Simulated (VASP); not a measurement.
Wanted: the native input for a VASP 6.6.1 run.

```
Task                   : single point
Functional             : r2SCAN
Potentials or basis    : VASP PAW PBE potentials, release 64 (Mg_sv, O)
Cutoff                 : 920 eV
k mesh                 : 12 × 12 × 6
Occupations            : gaussian, width 0.01 eV
Spin                   : no spin polarisation
Dipole correction      : no
Further INCAR settings : ALGO = Normal; EDIFF = 1e-06; NBANDS = 24
```

The system is MgO.

```
Mg O
1.0
     2.92306    0.00000    0.00000
    -1.46153    2.53144    0.00000
     0.00000    0.00000    5.09210
Mg O
2 2
Direct
  0.00000 0.00000 0.00000
  0.00000 0.00000 0.50000
  0.33333 0.66667 0.25000
  0.66667 0.33333 0.75000
```

These files were run (other wordings do the same):

POSCAR

```
MgO
1.0
    2.9230552965      0.0000000000      0.0000000000
   -1.4615276483      2.5314401435      0.0000000000
    0.0000000000      0.0000000000      5.0921016501
Mg O
2 2
Direct
    0.0000000000      0.0000000000      0.0000000000
    0.0000000000      0.0000000000      0.5000000000
    0.3333333333      0.6666666667      0.2500000000
    0.6666666667      0.3333333333      0.7500000000
```

INCAR.step1

```
SYSTEM = MgO
  PREC = Accurate
  ENCUT = 920
  ISMEAR = 0
  SIGMA = 0.01
  LREAL = .FALSE.
  LASPH = .TRUE.
  NELM = 120
  NBANDS = 24
  GGA = PE
  ALGO = Normal
  EDIFF = 1E-5
  LWAVE = .TRUE.
  LCHARG = .FALSE.
  GGA_COMPAT = .FALSE.
```

INCAR.step2

```
SYSTEM = MgO
  PREC = Accurate
  ENCUT = 920
  EDIFF = 1E-6
  ISMEAR = 0
  SIGMA = 0.01
  LREAL = .FALSE.
  LASPH = .TRUE.
  NELM = 120
  ALGO = Normal
  ISIF = 2
  LWAVE = .FALSE.
  LCHARG = .FALSE.
  METAGGA = R2SCAN
  LMIXTAU = .TRUE.
  NBANDS = 24
  ISTART = 1
  GGA_COMPAT = .FALSE.
```

KPOINTS

```
regular mesh
0
G
  12 12 6
  0 0 0
```

Potentials or basis: VASP PAW PBE potentials, release 64 (Mg_sv, O).

Run with:

```console
$ cat potpaw_PBE.64/Mg_sv/POTCAR potpaw_PBE.64/O/POTCAR > POTCAR
$ cp INCAR.step1 INCAR
$ mpirun -np 1 vasp_std > vasp.out
$ cp INCAR.step2 INCAR
$ mpirun -np 1 vasp_std > vasp.out
```

Results of the run:

| Item | Value |
| --- | --- |
| Pressure | 0.4 GPa |
| Band gap on the k mesh | 5.36 eV |

Caveat: the PAW data sets were made with another functional, which shifts forces and pressure a little.

It took 4 min on 1 thread of Intel(R) Xeon(R) 6975P-C (Granite Rapids) (shared host), peak memory 0.29 GiB.
